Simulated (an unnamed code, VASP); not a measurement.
## One calculation of MgO, two programs

POSCAR

```
MgO
1.0
    3.4840197800      0.0000000000      0.0000000000
   -1.7420098900      3.0172496368      0.0000000000
    0.0000000000      0.0000000000      4.1853204555
Mg O
2 2
Direct
    0.3333333333      0.6666666667      0.2500000000
    0.6666666667      0.3333333333      0.7500000000
    0.6666666667      0.3333333333      0.2500000000
    0.3333333333      0.6666666667      0.7500000000
```

File INCAR.step1:

```
SYSTEM = MgO
PREC = Accurate
ENCUT = 520
EDIFF = 1E-5
ISMEAR = 0
SIGMA = 0.01
LREAL = .FALSE.
LASPH = .TRUE.
NELM = 100
ALGO = Normal
ISIF = 2
LWAVE = .TRUE.
LCHARG = .FALSE.
GGA = PE
NBANDS = 16
```

INCAR.step2

```
SYSTEM = MgO
PREC = Accurate
ENCUT = 520
EDIFF = 1E-6
ISMEAR = 0
SIGMA = 0.01
LREAL = .FALSE.
LASPH = .TRUE.
NELM = 100
ALGO = Normal
ISIF = 2
LWAVE = .FALSE.
LCHARG = .FALSE.
GGA = PE
LHFCALC = .TRUE.
HFSCREEN = 0.2079
PRECFOCK = Normal
ISTART = 1
NBANDS = 16
```

The input KPOINTS:

```
Automatic mesh
0
G
  6 6 4
  0 0 0
```

Input for the unnamed code:

```yaml
crystal:
  lattice:
    - [3.48401978, 0.0, 0.0]
    - [-1.74200989, 3.0172496368, 0.0]
    - [0.0, 0.0, 4.1853204555]
  atoms:
    - { symbol: Mg, position: [0.3333333333, 0.6666666667, 0.25] }
    - { symbol: Mg, position: [0.6666666667, 0.3333333333, 0.75] }
    - { symbol: O, position: [0.6666666667, 0.3333333333, 0.25] }
    - { symbol: O, position: [0.3333333333, 0.6666666667, 0.75] }
kpoints:
  mp_grid: { grid: [6, 6, 4] }
  band_path:
    path:
      - [0.0, 0.0, 0.0]
      - [0.5, 0.0, 0.0]
      - [0.3333333333, 0.3333333333, 0.0]
      - [0.0, 0.0, 0.5]
      - [0.5, 0.0, 0.5]
      - [0.3333333333, 0.3333333333, 0.5]
    npoints: 1
hamiltonian:
  xc: hse06
scf:
  occupations: { method: fixed }
  n_extra_bands: 5
output:
  forces: true
  stress: true
  eigenvalues: true
  write_density: true
  write_potential: true
  elf: true
  volumetric_format: npy
```

Alike in both runs: task single point; functional HSE06; k mesh 6 × 6 × 4; no spin polarisation.

```csv
,VASP,unnamed code
version,VASP 6.6.1,unnamed code
potentials or method,"VASP PAW PBE potentials, release 64 (Mg, O)","plane waves, PAW"
plane-wave cutoff (eV),520,420
occupations,"gaussian, width 0.01 eV",fixed
valence electrons in the cell,16,32
```

```tsv
	VASP	unnamed code	unnamed code less VASP
gap on the k mesh at the Fermi level (eV)	5.02	5.05	+0.030
pressure (GPa)	-0.2	0.0	+0.15
traceless stress, the component that is largest in VASP (GPa)	-0.13	-0.06	+0.068
```

VASP's potentials hold 16 valence electrons a cell and the unnamed code's 32, so a difference there can come from the potentials and not from the codes. The unnamed code's warnings: stress exchange threshold loose, stress scf threshold loose.

Time and hardware:

|  | unnamed code | VASP |
| --- | --- | --- |
| wall time | 155 s | not given |
| run on | 2 threads | 1 core |
| processor | not recorded | AMD EPYC 9R45 (Zen 5) |
| launch command | `dft run input.yaml --threads 2 --pin off --max-ram 2211MiB --backend cpu --events-out ev --progress --plain --runs-dir out` | `mpirun -np 1 vasp_std > vasp.out` |

Each time is that of a single run on a shared host, so it is rough. A run may also have computed things that aren't shown. The unnamed code was a development build.
